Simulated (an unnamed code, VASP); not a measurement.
One calculation of SnTeS4, two programs

```
Sn Te S
1.0
     5.69217    0.00000    0.00000
     0.00000    5.69217    0.00000
     0.00000    0.00000    6.72383
Sn Te S
1 1 4
Direct
  0.50000 0.50000 0.00000
  0.00000 0.00000 0.00000
  0.00000 0.50000 0.15323
  0.50000 0.00000 0.84677
  0.00000 0.50000 0.84677
  0.50000 0.00000 0.15323
```

Alike in both runs: functional PBE; k mesh 2 × 2 × 2; occupations gaussian, width 0.15 eV; no spin polarisation.

The unnamed code relaxed the structure, and its values are those at the end. VASP's run is a single point on that final structure, the one shown.

```csv
,VASP,unnamed code
version,VASP 6.6.1,unnamed code
potentials or method,"VASP PAW PBE potentials, release 64 (Sn_d, Te, S)","scalar-relativistic, plane waves, PAW"
plane-wave cutoff (eV),500,420
valence electrons in the cell,44,54
```

VASP gave:

| Item | Value |
| --- | --- |
| gap on the k mesh at the Fermi level (eV) | none |
| pressure (GPa) | -0.2 |
| rms of the force components (eV/Å) | 0.079 |

**Question.** Estimate the unnamed code's values.

**Answer.** gap on the k mesh at the Fermi level (eV): none; pressure (GPa): 0.0; rms of the force components (eV/Å): 0.021.

A gap of «none» marks a metal or a gap that the smearing closes. With one functional, cell and mesh, what is left measures potentials, basis and numerics. VASP's potentials hold 44 valence electrons a cell and the unnamed code's 54, so a difference there can come from the potentials and not from the codes.

The k mesh is coarse, so the values compare programs but aren't converged. Spin-orbit coupling is off throughout.

How long it took:

|  | unnamed code | VASP |
| --- | --- | --- |
| wall time | 29 s | not given |
| run on | 1 thread | 1 core |
| processor | Intel Xeon at 2.7 GHz | Intel Xeon (Emerald Rapids) |
| launch command | `dft run input.yaml --threads 1 --pin off --max-ram 2560MiB --backend cpu --events-out ev --progress --plain --runs-dir out` | `mpirun -np 1 vasp_std > vasp.out` |

Each run was timed once on a host shared with other jobs, which can slow it. The unnamed code's time covers its whole relaxation, of 6 steps. The unnamed code was a development build.
